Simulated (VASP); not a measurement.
A run of VASP 6.6.1 is set up as follows.

INCAR

```
  PREC = Accurate
  ENCUT = 500
  EDIFF = 1E-6
  ISMEAR = 0
  SIGMA = 0.05
  LREAL = False
  LASPH = True
  NELM = 200
  ALGO = Normal
  ISIF = 2
  LWAVE = False
  LCHARG = True
  ISPIN = 2
  MAGMOM = 0.58 0 0
  LORBIT = 11
  LMAXMIX = 4
  GGA = PE
  LELF = True
  LVHAR = True
  NBANDS = 24
  GGA_COMPAT = False
```

The input KPOINTS:

```
Automatic mesh
0
Gamma
  12 12 8
```

The input POSCAR:

```
RuS2
1.0
    3.5050561518      0.0000000000      0.0000000000
   -1.7525280759      2.9759486953      0.0000000000
    0.0000000000      0.0000000000      5.1593450393
Ru S
1 2
Direct
    0.0000000000      0.0000000000      0.0000000000
    0.3333333333      0.6666666667      0.2537758778
    0.6666666667      0.3333333333      0.7462241222
```

Potentials or basis: VASP PAW PBE potentials, release 64 (Ru_pv, S).

Run with:

```console
$ cat potpaw_PBE.64/Ru_pv/POTCAR potpaw_PBE.64/S/POTCAR > POTCAR
$ mpirun -np 1 vasp_std > vasp.out
```

Predict the largest force.

0.264 eV/Å.

Predict the pressure.

-2.8 GPa.

What does it give for the site moments?

Ru +0.65; S +0.07 μB.

Stress tensor (GPa, compression positive):
```
-4.16  0.00  0.00
 0.00 -2.55  1.07
 0.00  1.07 -1.72
```

Caveat: an empty level that is flat over the whole mesh can mark a ghost state of the potentials, or a narrow d or f band.

Timing: the PBE single point behind this (3 atoms in its input) took 22 min of wall time on one MPI rank of AMD EPYC 9755. The machine was shared, so the time is rough.
